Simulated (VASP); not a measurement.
# NbWS5 in VASP: a series of runs

Runs on NbWS5. Level: PBE. Tasks: single point.

Program: VASP 6.6.1. These are calculated values, not measurements. Logs are shortened: lines on timing, memory, paths and dates and some standing lists are left out, and cuts for length are marked.

## 1. The cell of the first run

Symmetry: P4/mmm, No. 123, tetragonal system. The conventional cell has a = 4.270 Å, b = 4.270 Å, c = 6.132 Å, α = 90.00°, β = 90.00°, γ = 90.00°. Nb (site symmetry 4/mmm) has 12 S at 2.74 to 3.02 Å within 3.6 Å. W (site symmetry 4/mmm) has 10 S at 2.53 to 3.07 Å within 3.3 Å. Within 3.6 Å of S (site symmetry 4/mmm) lie 8 S at 2.74 Å and 4 Nb at 3.02 Å and 2 W at 3.07 Å. Within 3.5 Å of S (site symmetry 2mm) lie 2 W at 2.53 Å and 8 S at 2.71 to 3.43 Å and 2 Nb at 2.74 Å.

The cell was generated, and may not be a known phase.

## 2. Single point, PBE

The input, INCAR:

```
SYSTEM = NbWS5
ALGO = Normal
EDIFF = 1E-6
ENCUT = 500
GGA = PE
GGA_COMPAT = .False.
ISIF = 2
ISMEAR = 0
LASPH = .True.
LCHARG = .True.
LELF = .True.
LREAL = .False.
LVHAR = .True.
LWAVE = .False.
NBANDS = 38
NELM = 120
PREC = Accurate
SIGMA = 0.15
```

The input, KPOINTS:

```
k-points
0
Gamma
  3 3 2
  0 0 0
```

The input, POSCAR:

```
NbWS5
1.0
    4.2695309426      0.0000000000      0.0000000000
    0.0000000000      4.2695309426      0.0000000000
    0.0000000000      0.0000000000      6.1321889813
Nb W S
1 1 5
Direct
    0.5000000000      0.5000000000      0.0000000000
    0.0000000000      0.0000000000      0.5000000000
    0.0000000000      0.0000000000      0.0000000000
    0.5000000000      0.0000000000      0.7205675687
    0.0000000000      0.5000000000      0.7205675687
    0.5000000000      0.0000000000      0.2794324313
    0.0000000000      0.5000000000      0.2794324313
```

Potentials or basis: VASP PAW PBE potentials, release 64 (Nb_sv, W_sv, S).

Started as:

```console
> cat potpaw_PBE.64/Nb_sv/POTCAR potpaw_PBE.64/W_sv/POTCAR potpaw_PBE.64/S/POTCAR > POTCAR
> mpirun -np 1 vasp_std > vasp.out
```

OUTCAR:

```text
SYSTEM = NbWS5
   EDIFF = 1E-6
   ENCUT = 500
   GGA = PE
   ISIF = 2
   ISMEAR = 0
   LASPH = .True.
   LREAL = .False.
   NELM = 120
   PREC = Accurate

 ion  position               nearest neighbor table
   1  0.500  0.500  0.000-   4 2.74   5 2.74   6 2.74   7 2.74   4 2.74   6 2.74   5 2.74   7 2.74

   2  0.000  0.000  0.500-   4 2.53   5 2.53   6 2.53   7 2.53   5 2.53   7 2.53   4 2.53   6 2.53
                             3 3.07   3 3.07
   3  0.000  0.000  0.000-   4 2.74   5 2.74   6 2.74   7 2.74   5 2.74   7 2.74   4 2.74   6 2.74
                             2 3.07   2 3.07
   4  0.500  0.000  0.721-   2 2.53   2 2.53   6 2.71   1 2.74   1 2.74   3 2.74   3 2.74
   5  0.000  0.500  0.721-   2 2.53   2 2.53   7 2.71   1 2.74   3 2.74   3 2.74   1 2.74
   6  0.500  0.000  0.279-   2 2.53   2 2.53   4 2.71   1 2.74   1 2.74   3 2.74   3 2.74
   7  0.000  0.500  0.279-   2 2.53   2 2.53   5 2.71   1 2.74   3 2.74   3 2.74   1 2.74

  LATTYP: Found a simple tetragonal cell.
 ALAT       =     4.2695309426
 C/A-ratio  =     1.4362676050

  Lattice vectors:

 A1 = (   4.2695309426,   0.0000000000,   0.0000000000)
 A2 = (   0.0000000000,   4.2695309426,   0.0000000000)
 A3 = (   0.0000000000,   0.0000000000,   6.1321889813)

Analysis of symmetry for initial positions (statically):
=====================================================================
 Subroutine PRICEL returns:
 Original cell was already a primitive cell.

 Routine SETGRP: Setting up the symmetry group for a
 simple tetragonal supercell.

 Subroutine GETGRP returns: Found 16 space group operations
 (whereof 16 operations were pure point group operations)
 out of a pool of 16 trial point group operations.

The static configuration has the point symmetry D_4h.

Analysis of symmetry for dynamics (positions and initial velocities):
=====================================================================
 Subroutine PRICEL returns:
 Original cell was already a primitive cell.

 Routine SETGRP: Setting up the symmetry group for a
 simple tetragonal supercell.

 Subroutine GETGRP returns: Found 16 space group operations
 (whereof 16 operations were pure point group operations)
 out of a pool of 16 trial point group operations.

The dynamic configuration has the point symmetry D_4h.

 Subroutine INISYM returns: Found 16 space group operations
 (whereof 16 operations are pure point group operations),
 and found     1 'primitive' translations

----------------------------------------------------------------------------------------

                                     Primitive cell

  volume of cell :     111.7830

  direct lattice vectors                    reciprocal lattice vectors
     4.269530943  0.000000000  0.000000000     0.234217766  0.000000000  0.000000000
     0.000000000  4.269530943  0.000000000     0.000000000  0.234217766  0.000000000
     0.000000000  0.000000000  6.132188981     0.000000000  0.000000000  0.163073904

  length of vectors
     4.269530943  4.269530943  6.132188981     0.234217766  0.234217766  0.163073904

  position of ions in fractional coordinates (direct lattice)
     0.500000000  0.500000000  0.000000000
     0.000000000  0.000000000  0.500000000
     0.000000000  0.000000000  0.000000000
     0.500000000  0.000000000  0.720567569
     0.000000000  0.500000000  0.720567569
     0.500000000  0.000000000  0.279432431
     0.000000000  0.500000000  0.279432431

  ion indices of the primitive-cell ions
   primitive index   ion index
                 1           1
                 2           2
                 3           3
                 4           4
                 5           5
                 6           6
                 7           7

----------------------------------------------------------------------------------------

 KPOINTS: k-points

Automatic generation of k-mesh.
 Grid dimensions read from file:
 generate k-points for:    3    3    2

 Generating k-lattice:

  Cartesian coordinates                     Fractional coordinates (reciprocal lattice)
     0.078072589  0.000000000  0.000000000     0.333333333  0.000000000  0.000000000
     0.000000000  0.078072589  0.000000000     0.000000000  0.333333333  0.000000000
     0.000000000  0.000000000  0.081536952     0.000000000  0.000000000  0.500000000

  Length of vectors
     0.078072589  0.078072589  0.081536952

  Shift w.r.t. Gamma in fractional coordinates (k-lattice)
     0.000000000  0.000000000  0.000000000

 Subroutine IBZKPT returns following result:
 ===========================================

 Found      6 irreducible k-points:

 Following reciprocal coordinates:
            Coordinates               Weight
  0.000000  0.000000  0.000000      1.000000
  0.333333  0.000000  0.000000      4.000000
  0.333333  0.333333  0.000000      4.000000
  0.000000  0.000000  0.500000      1.000000
  0.333333  0.000000  0.500000      4.000000
  0.333333  0.333333  0.500000      4.000000
   k-points           NKPTS =      6   k-points in BZ     NKDIM =      6   number of bands    NBANDS=     38
   number of dos      NEDOS =    301   number of ions     NIONS =      7
   total plane-waves  NPLWV =  49152
   dimension x,y,z NGX =    32 NGY =   32 NGZ =   48
   dimension x,y,z NGXF=    64 NGYF=   64 NGZF=   96
   ions per type =               1   1   5
   NGX,Y,Z   is equivalent  to a cutoff of  12.46, 12.46, 13.01 a.u.
   NGXF,Y,Z  is equivalent  to a cutoff of  24.92, 24.92, 26.03 a.u.
 SYSTEM =  NbWS5
   PREC   = accura    normal or accurate (medium, high low for compatibility)
   ISTART =      0    job   : 0-new  1-cont  2-samecut
   ICHARG =      2    charge: 1-file 2-atom 10-const
   ISPIN  =      1    spin polarized calculation?
   LNONCOLLINEAR =      F non collinear calculations
   LSORBIT =      F    spin-orbit coupling
   LASPH  =      T    aspherical Exc in radial PAW
   ENCUT  =  500.0 eV  36.75 Ry    6.06 a.u.   7.78  7.78 11.18*2*pi/ulx,y,z
   NELM   =    120;   NELMIN=  2; NELMDL= -5     # of ELM steps
   EDIFF  = 0.1E-05   stopping-criterion for ELM
   LREAL  =      F    real-space projection
   EDIFFG = 0.1E-04   stopping-criterion for IOM
   NSW    =      0    number of steps for IOM
   IBRION =     -1    ionic relax: 0-MD 1-quasi-New 2-CG
   NFREE  =      0    steps in history (QN), initial steepest desc. (CG)
   ISIF   =      2    stress and relaxation
   ISYM   =      2    0-nonsym 1-usesym 2-fastsym
   POTIM  = 0.5000    time-step for ionic-motion
   TEBEG  =    0.0;   TEEND  =   0.0 temperature during run
   PSTRESS=    0.0 pullay stress
   NELECT =      57.0000    total number of electrons
   NUPDOWN=      -1.0000    fix difference up-down
   EMIN   =  10.00;   EMAX   =-10.00  energy-range for DOS
   EFERMI =   0.00;   METHOD = LEGACY
   ISMEAR =     0;   SIGMA  =   0.15  broadening in eV -4-tet -1-fermi 0-gaus
   EFERMI_NEDOS =   21; number of points for ismear=-14 and -15
   IALGO  =     38    algorithm
   IMIX   =      4    mixing-type and parameters
     AMIX     =   0.40;   BMIX     =  1.00
     AMIX_MAG =   1.60;   BMIX_MAG =  1.00
  volume/ion in A,a.u.               =      15.97       107.76
  Fermi-wavevector in a.u.,A,eV,Ry     =   1.307900  2.471572 23.274154  1.710602
  Thomas-Fermi vector in A             =   2.438603
   LORBIT       =      0    0 simple, 1 ext, 2 COOP (PROOUT), +10 PAW based schemes
   GGA     = PE    functional components
   LHFCALC =     F    Hartree Fock is set to
   AEXX    =    0.0000 exact exchange contribution
   IVDW    =     0    specifies the selected vdW correction
   LEPSILON=     F    determine dielectric tensor
   LRPA    =     F    only Hartree local field effects (RPA)
 non-spin polarized calculation
 Gauss-broadening in eV      SIGMA  =   0.15
  energy-cutoff  :      500.00
  volume of cell :      111.78
 maximum number of plane-waves:      2854
 NGX is ok and might be reduce to    32
   NGX = 15   NGY = 15   NGZ = 23

 number of electron      56.9999997 magnetization

 Free energy of the ion-electron system (eV)
  ---------------------------------------------------
  ext. energy  EPLUGINS =         0.00000000
  ---------------------------------------------------
  free energy    TOTEN  =       -43.95439949 eV

  energy without entropy =      -43.90056943  energy(sigma->0) =      -43.92748446

 E-fermi :   9.0965     XC(G=0): -11.6146

 val. band max:        8.9932256004   @ k =   0.3333   0.3333   0.0000
 cond. band min:       9.1226699970   @ k =   0.0000   0.0000   0.0000
 fundamental gap:      0.1294443966
 Fermi energy:         9.0964548175

 k-point     1 :       0.0000    0.0000    0.0000
  band No.  band energies     occupation
      1     -65.1269      2.00000
      2     -46.8153      2.00000
      3     -29.3487      2.00000
      4     -29.3487      2.00000
      5     -29.2901      2.00000
      6     -22.8831      2.00000
[... 30 lines left out ...]
     37      13.3786      0.00000
     38      13.3786      0.00000

 k-point     2 :       0.3333    0.0000    0.0000
  band No.  band energies     occupation
      1     -65.1269      2.00000
      2     -46.8149      2.00000
      3     -29.3585      2.00000
      4     -29.3483      2.00000
      5     -29.2888      2.00000
      6     -22.8805      2.00000
[... 30 lines left out ...]
     37      12.9657      0.00000
     38      13.0996      0.00000

 k-point     3 :       0.3333    0.3333    0.0000
  band No.  band energies     occupation
      1     -65.1268      2.00000
      2     -46.8145      2.00000
      3     -29.3581      2.00000
      4     -29.3581      2.00000
      5     -29.2874      2.00000
      6     -22.8779      2.00000
[... 30 lines left out ...]
     37      13.0363      0.00000
     38      13.0639      0.00000

 k-point     4 :       0.0000    0.0000    0.5000
  band No.  band energies     occupation
      1     -65.1269      2.00000
      2     -46.8153      2.00000
      3     -29.3487      2.00000
      4     -29.3487      2.00000
      5     -29.2902      2.00000
      6     -22.8833      2.00000
[... 30 lines left out ...]
     37      13.7126      0.00000
     38      13.8227      0.00000

 k-point     5 :       0.3333    0.0000    0.5000
  band No.  band energies     occupation
      1     -65.1269      2.00000
      2     -46.8149      2.00000
      3     -29.3585      2.00000
      4     -29.3483      2.00000
      5     -29.2889      2.00000
      6     -22.8806      2.00000
[... 30 lines left out ...]
     37      13.2851      0.00000
     38      14.4270      0.00000

 k-point     6 :       0.3333    0.3333    0.5000
  band No.  band energies     occupation
      1     -65.1268      2.00000
      2     -46.8145      2.00000
      3     -29.3581      2.00000
      4     -29.3580      2.00000
      5     -29.2875      2.00000
      6     -22.8780      2.00000
[... 30 lines left out ...]
     37      12.4722      0.00000
     38      12.5546      0.00000

------------------------ aborting loop because EDIFF is reached ----------------------------------------

  FORCE on cell =-STRESS in cart. coord.  units (eV):
  Direction    XX          YY          ZZ          XY          YZ          ZX
  --------------------------------------------------------------------------------------
  -------------------------------------------------------------------------------------
  Total       -0.1461246     -0.1461246     -0.2423892      0.0000000     -0.0000000     -0.0000000
  in kB       -2.0943921     -2.0943921     -3.4741451      0.0000000     -0.0000000     -0.0000000
  external PRESSURE =      -2.5543098 kB  Pullay stress =       0.0000000 kB

 VOLUME and BASIS-vectors are now :
 -----------------------------------------------------------------------------
  energy-cutoff  :      500.00
  volume of cell :      111.78
      direct lattice vectors                 reciprocal lattice vectors
     4.269530943  0.000000000  0.000000000     0.234217766  0.000000000  0.000000000
     0.000000000  4.269530943  0.000000000     0.000000000  0.234217766  0.000000000
     0.000000000  0.000000000  6.132188981     0.000000000  0.000000000  0.163073904

 POSITION                                       TOTAL-FORCE (eV/Angst)
 -----------------------------------------------------------------------------------
      2.13477      2.13477      0.00000        -0.000000     -0.000000     -0.000000
      0.00000      0.00000      3.06609        -0.000000     -0.000000     -0.000000
      0.00000      0.00000      0.00000        -0.000000     -0.000000     -0.000000
      2.13477      0.00000      4.41866        -0.000000     -0.000000      0.005327
      0.00000      2.13477      4.41866         0.000000      0.000000      0.005327
      2.13477      0.00000      1.71353         0.000000     -0.000000     -0.005327
      0.00000      2.13477      1.71353        -0.000000      0.000000     -0.005327
 -----------------------------------------------------------------------------------
    total drift:                                0.000000     -0.000000     -0.000000

  FREE ENERGIE OF THE ION-ELECTRON SYSTEM (eV)
  ---------------------------------------------------
  free  energy   TOTEN  =       -43.9543994882 eV

  energy  without entropy=      -43.9005694278  energy(sigma->0) =      -43.92748446
```

It used 39 s of CPU time on 1 thread of Intel Xeon 8481C, on a shared host.

Results:

| Property | Result |
| --- | --- |
| Free energy | -43.9544 eV |
| Pressure | -0.3 GPa |
| Largest force | 0.005 eV/Å |
| Band gap on the k mesh | zero (an odd number of electrons rules out a gap without spin polarisation) |

Forces on the atoms (eV/Å):
```
Nb   0.000  0.000  0.000
W    0.000  0.000  0.000
S    0.000  0.000  0.000
S    0.000  0.000  0.005
S    0.000  0.000  0.005
S    0.000  0.000 -0.005
S    0.000  0.000 -0.005
```

Levels at points of the mesh, in eV from the Fermi level:
```csv
k point,band 25,band 26,band 27,band 28,band 29,band 30,band 31,band 32,band 33,band 34
"(0.00, 0.00, 0.00)",-1.26,-1.04,-0.37,-0.37,-0.28,0.03,0.12,0.39,1.51,2.74
"(0.00, 0.00, 0.50)",-1.65,-1.65,-1.18,-1.18,-0.62,-0.52,0.16,1.71,1.71,1.73
```

Caveat: the k points lie up to 0.51 Å⁻¹ apart, too coarse for converged energies and pressures of a metal; spin-orbit coupling is left out, which moves the levels of the heavy elements; an odd number of electrons without spin polarisation forces a metal; a magnetic or distorted state may lie lower.

(Continued in part 2 of 2.)

The gap in the log of VASP goes by the Fermi energy; the results here count the filled bands.